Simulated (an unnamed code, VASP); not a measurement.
**Two plane-wave programs on SrCl2**

The input INCAR:

```
SYSTEM = SrCl2
ALGO = Normal
EDIFF = 1E-6
ENCUT = 500
GGA = PE
GGA_COMPAT = .False.
ISIF = 2
ISMEAR = 1
LASPH = .True.
LCHARG = .False.
LREAL = .False.
LWAVE = .False.
NBANDS = 19
NELM = 120
PREC = Accurate
SIGMA = 0.001
```

The input KPOINTS:

```
k-points
0
Gamma
  6 6 4
  0 0 0
```

POSCAR

```
SrCl2
1.0
    4.4072489055      0.0000000000      0.0000000000
   -2.2036244528      3.8167895130      0.0000000000
    0.0000000000      0.0000000000      5.5960650195
Sr Cl
1 2
Direct
    0.0000000000      0.0000000000      0.0000000000
    0.3333333333      0.6666666667      0.2486950203
    0.6666666667      0.3333333333      0.7513049797
```

Input for the unnamed code:

```yaml
crystal:
  lattice:
    - [4.4072489055, 0.0, 0.0]
    - [-2.2036244528, 3.816789513, 0.0]
    - [0.0, 0.0, 5.5960650195]
  atoms:
    - { symbol: Sr, position: [0.0, 0.0, 0.0] }
    - { symbol: Cl, position: [0.3333333333, 0.6666666667, 0.2486950203] }
    - { symbol: Cl, position: [0.6666666667, 0.3333333333, 0.7513049797] }
kpoints:
  mp_grid: { grid: [6, 6, 4] }
hamiltonian:
  xc: pbe
scf:
  occupations: { method: methfessel_paxton, width: 0.001 }
  n_extra_bands: 4
output:
  forces: true
  stress: true
  eigenvalues: true
```

Alike in both runs: task single point; functional PBE; k mesh 6 × 6 × 4; occupations methfessel-paxton of order 1, width 0.001 eV; no spin polarisation.

|  | VASP | unnamed code |
| --- | --- | --- |
| version | VASP 6.6.1 | unnamed code |
| potentials or method | VASP PAW PBE potentials, release 64 (Sr_sv, Cl) | plane waves |
| plane-wave cutoff (eV) | 500 | 420 |
| valence electrons in the cell | 24 | 24 |

VASP gave:

```
gap on the k mesh at the Fermi level (eV)                     : 5.16
pressure (GPa)                                                : 1.3
traceless stress, the component that is largest in VASP (GPa) : 0.02
rms of the force components (eV/Å)                            : 0.011
```

Q: Estimate the unnamed code's values.

A: gap on the k mesh at the Fermi level (eV): 5.16; pressure (GPa): 1.2; traceless stress, the component that is largest in VASP (GPa): 0.05; rms of the force components (eV/Å): 0.001.

Atom by atom the forces differ by 0.010 eV/Å (rms over components).

How long it took:

|  | unnamed code | VASP |
| --- | --- | --- |
| wall time | 1.4 s | not given |
| run on | 4 threads | 1 core |
| processor | Arm Neoverse N1 | Intel Xeon 8259CL |
| launch command | `dft run input.yaml --threads 4 --pin off --max-ram 3686MiB --backend cpu --events-out ev --progress --plain --runs-dir out` | `mpirun -np 1 vasp_std > vasp.out` |

Each time is that of a single run on a shared host, so it is rough. A run may also have computed things that aren't shown. The unnamed code was a development build. These times show the scale of the cost.
